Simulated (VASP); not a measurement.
## Li15ZrCl16 (a cell with a defect): single point with PBEsol

Li15ZrCl16 (a cell with a defect):

```
CELL_PARAMETERS angstrom
10.13271 0.00000 0.00000
0.00000 10.13271 0.00000
0.00000 0.00000 10.13271
ATOMIC_POSITIONS crystal
Cl 0.25438 0.99873 0.99962
Cl 0.25050 0.00257 0.49929
Cl 0.23577 0.51696 0.00250
Cl 0.23353 0.51457 0.49727
Cl 0.75480 0.99737 0.99958
Cl 0.75295 0.99579 0.50013
Cl 0.74789 0.49993 0.00052
Cl 0.75186 0.49612 0.50001
Cl 0.99858 0.25449 0.99970
Cl 0.00230 0.25061 0.49928
Cl 0.99730 0.75477 0.99948
Cl 0.99567 0.75321 0.50019
Cl 0.51686 0.23577 0.00224
Cl 0.51448 0.23355 0.49730
Cl 0.49974 0.74811 0.00050
Cl 0.49592 0.75185 0.50018
Cl 0.00244 0.00255 0.24854
Cl 0.00288 0.00318 0.75054
Cl 0.99713 0.50129 0.24967
Cl 0.99828 0.50089 0.75069
Cl 0.50105 0.99738 0.24971
Cl 0.50082 0.99829 0.75065
Cl 0.49585 0.49609 0.24420
Cl 0.49456 0.49468 0.76256
Cl 0.25424 0.25445 0.25560
Cl 0.25587 0.25574 0.73732
Cl 0.24929 0.75323 0.25008
Cl 0.24952 0.75220 0.74903
Cl 0.75317 0.24941 0.24999
Cl 0.75213 0.24970 0.74901
Cl 0.74770 0.74793 0.25126
Cl 0.74753 0.74746 0.74914
Li 0.00133 0.00148 0.99942
Li 0.00208 0.00179 0.49982
Li 0.99231 0.50687 0.99999
Li 0.99511 0.50086 0.50106
Li 0.50674 0.99230 0.99991
Li 0.50119 0.99504 0.50023
Li 0.48780 0.48793 0.00056
Li 0.26232 0.26274 0.49921
Li 0.24912 0.75540 0.99897
Li 0.24350 0.75786 0.50025
Li 0.75545 0.24952 0.99906
Li 0.75779 0.24382 0.49973
Li 0.74844 0.74852 0.00006
Li 0.74950 0.74945 0.50046
Li 0.25164 0.00055 0.25212
Li 0.25230 0.00188 0.74819
Li 0.24602 0.50494 0.24962
Li 0.24922 0.50089 0.74972
Li 0.75131 0.99868 0.24960
Li 0.75075 0.99921 0.74972
Li 0.74958 0.49824 0.24802
Li 0.74815 0.49814 0.75131
Li 0.00040 0.25244 0.25203
Li 0.00193 0.25190 0.74805
Li 0.99903 0.75132 0.25010
Li 0.99920 0.75126 0.75030
Li 0.50453 0.24559 0.24980
Li 0.50152 0.24918 0.74985
Li 0.49829 0.74974 0.24794
Li 0.49836 0.74849 0.75130
Zr 0.49007 0.49005 0.50545
Zr 0.26043 0.26060 0.99429
```

```yaml
Program: VASP 6.6.1
Task: single point
Functional: PBEsol
Potentials_or_basis: VASP PAW PBE potentials, release 64 (Cl, Li_sv, Zr_sv)
Cutoff: 650 eV
k_mesh: 1 × 1 × 1, shifted
Occupations: fermi-dirac, width 0.05 eV
Spin: no spin polarisation
```

The pressure is 0.5 GPa, the largest force is 0.107 eV/Å and the band gap on the k mesh is 0.03 eV.

Forces on the atoms (eV/Å):
```
Cl  -0.009 -0.030  0.001
Cl  -0.003 -0.004  0.007
Cl   0.003  0.075  0.000
Cl  -0.070 -0.005 -0.002
Cl  -0.012 -0.010 -0.002
Cl   0.015  0.008 -0.002
Cl   0.000  0.004 -0.006
Cl   0.030  0.010 -0.001
Cl  -0.028 -0.005 -0.002
Cl  -0.001 -0.006  0.006
Cl  -0.011 -0.007  0.005
Cl   0.009  0.008  0.001
Cl   0.072  0.003  0.005
Cl  -0.004 -0.071 -0.003
Cl   0.006 -0.002 -0.008
Cl   0.012  0.031 -0.004
Cl   0.000 -0.001  0.000
Cl   0.003 -0.005  0.004
Cl  -0.003  0.000 -0.005
Cl  -0.001 -0.007  0.002
Cl  -0.001 -0.012 -0.008
Cl  -0.004 -0.002  0.001
Cl   0.019  0.011 -0.003
Cl   0.035  0.034  0.072
Cl  -0.014 -0.013 -0.002
Cl  -0.037 -0.037 -0.079
Cl   0.002  0.006  0.009
Cl   0.007 -0.001 -0.001
Cl   0.002  0.001  0.008
Cl   0.001  0.004 -0.003
Cl   0.002 -0.002 -0.001
Cl  -0.002  0.001 -0.002
Li   0.008  0.008  0.000
Li  -0.002  0.005 -0.002
Li   0.001 -0.001  0.000
Li   0.000  0.000 -0.006
Li  -0.001  0.003  0.001
Li  -0.006  0.002  0.002
Li  -0.018 -0.017  0.030
Li   0.020  0.017 -0.029
Li   0.007  0.000  0.004
Li   0.004  0.003 -0.006
Li  -0.002  0.004  0.004
Li   0.001  0.001  0.000
Li  -0.003 -0.002  0.001
Li  -0.014 -0.012  0.001
Li   0.004  0.007 -0.005
Li  -0.006 -0.001  0.004
Li   0.007 -0.015  0.004
Li  -0.009  0.013  0.002
Li   0.004  0.002  0.002
Li   0.006  0.000  0.001
Li  -0.004  0.002  0.000
Li   0.004  0.005  0.000
Li   0.008 -0.005 -0.004
Li  -0.001  0.002  0.006
Li  -0.005  0.004 -0.002
Li  -0.002  0.000 -0.004
Li  -0.013  0.016 -0.001
Li   0.006 -0.009 -0.001
Li  -0.001 -0.004  0.002
Li   0.001  0.001  0.002
Zr  -0.006  0.000 -0.099
Zr  -0.002 -0.005  0.107
```

Stress tensor (GPa, compression positive):
```
 0.61 -0.43  0.02
-0.43  0.61  0.02
 0.02  0.02  0.41
```

Levels at points of the mesh, in eV from the valence-band top:
| k point | band 166 | band 167 | band 168 | band 169 | band 170 | band 171 | band 172 | band 173 |
| --- | --- | --- | --- | --- | --- | --- | --- | --- |
| (0.25, 0.25, 0.25) | -5.46 | -0.17 | -0.03 | -0.02 | 0.05 | 0.09 | 0.27 | 1.31 |

Wall time 32 min on 1 thread of Intel(R) Xeon(R) Platinum 8375C CPU @ 2.90GHz (Ice Lake), with other jobs on the host, peak memory 1.6 GiB.

Caveat: the PAW data sets were made with another functional, which shifts forces and pressure a little.
